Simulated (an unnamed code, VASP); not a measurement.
One calculation of GaS3, two programs

The input INCAR:

```
SYSTEM = GaS3
  ALGO = Normal
  EDIFF = 1E-7
  EDIFFG = -0.04
  ENCUT = 500
  GGA = PE
  GGA_COMPAT = .FALSE.
  IBRION = 2
  ISIF = 3
  ISMEAR = 0
  LASPH = .TRUE.
  LCHARG = .FALSE.
  LREAL = .FALSE.
  LWAVE = .FALSE.
  NELM = 120
  NELMIN = 4
  NSW = 90
  PREC = Accurate
  SIGMA = 0.1
```

The input KPOINTS:

```
k-points
0
G
  6 6 6
  0 0 0
```

The input POSCAR:

```
GaS3
1.0
    0.0000000000      3.2126153568      3.2126153568
    3.2126153568      0.0000000000      3.2126153568
    3.2126153568      3.2126153568      0.0000000000
Ga S
1 3
Direct
    0.0000000000      0.0000000000      0.0000000000
    0.5000000000      0.5000000000      0.5000000000
    0.7500000000      0.7500000000      0.7500000000
    0.2500000000      0.2500000000      0.2500000000
```

Input for the unnamed code:

```yaml
crystal:
  lattice:
    - [0.0, 3.2126153568, 3.2126153568]
    - [3.2126153568, 0.0, 3.2126153568]
    - [3.2126153568, 3.2126153568, 0.0]
  atoms:
    - { symbol: Ga, position: [0.0, 0.0, 0.0] }
    - { symbol: S, position: [0.5, 0.5, 0.5] }
    - { symbol: S, position: [0.75, 0.75, 0.75] }
    - { symbol: S, position: [0.25, 0.25, 0.25] }
basis:
  ecutwfc: 420
kpoints:
  mp_grid: { grid: [6, 6, 6] }
hamiltonian:
  xc: pbe
scf:
  occupations: { method: gaussian, width: 0.1 }
  lower_state_search: "off"
output:
  forces: true
  stress: true
  eigenvalues: true
relax:
  adjacent_minimum: "off"
  f_tol: 0.04
  max_steps: 70
  cell: { stress_tol: 0.4 }
```

Alike in both runs: task relaxation of cell and atoms; functional PBE; k mesh 6 × 6 × 6; occupations gaussian, width 0.1 eV; no spin polarisation.

|  | VASP | unnamed code |
| --- | --- | --- |
| version | VASP 6.6.1 | unnamed code |
| potentials or method | VASP PAW PBE potentials, release 64 (Ga_d, S) | scalar-relativistic, plane waves, PAW |
| plane-wave cutoff (eV) | 500 | 420 |
| valence electrons in the cell | 31 | 31 |

The unnamed code gave:

* gap on the k mesh at the Fermi level, each at its own relaxed structure (eV): none
* relaxed volume (Å³/atom): 16.47
* relaxed length of the cell vector where the two differ most in proportion (Å): 4.533

Which values does VASP return?

gap on the k mesh at the Fermi level, each at its own relaxed structure (eV): none; relaxed volume (Å³/atom): 16.46; relaxed length of the cell vector where the two differ most in proportion (Å): 4.533.

A gap of «none» marks a metal or a gap that the smearing closes.

Cost of the runs:

- unnamed code: 2.5 s of wall time on 1 thread of an Intel Xeon 6975P-C (Granite Rapids), started by `dft run input.yaml --threads 1 --pin off --max-ram 2560MiB --backend cpu --events-out ev --progress --plain --runs-dir out`.

Each run was timed once on a shared host, so it is rough. The unnamed code's time covers its whole relaxation, of 3 steps. The unnamed code was a development build. These times show the scale of the cost.
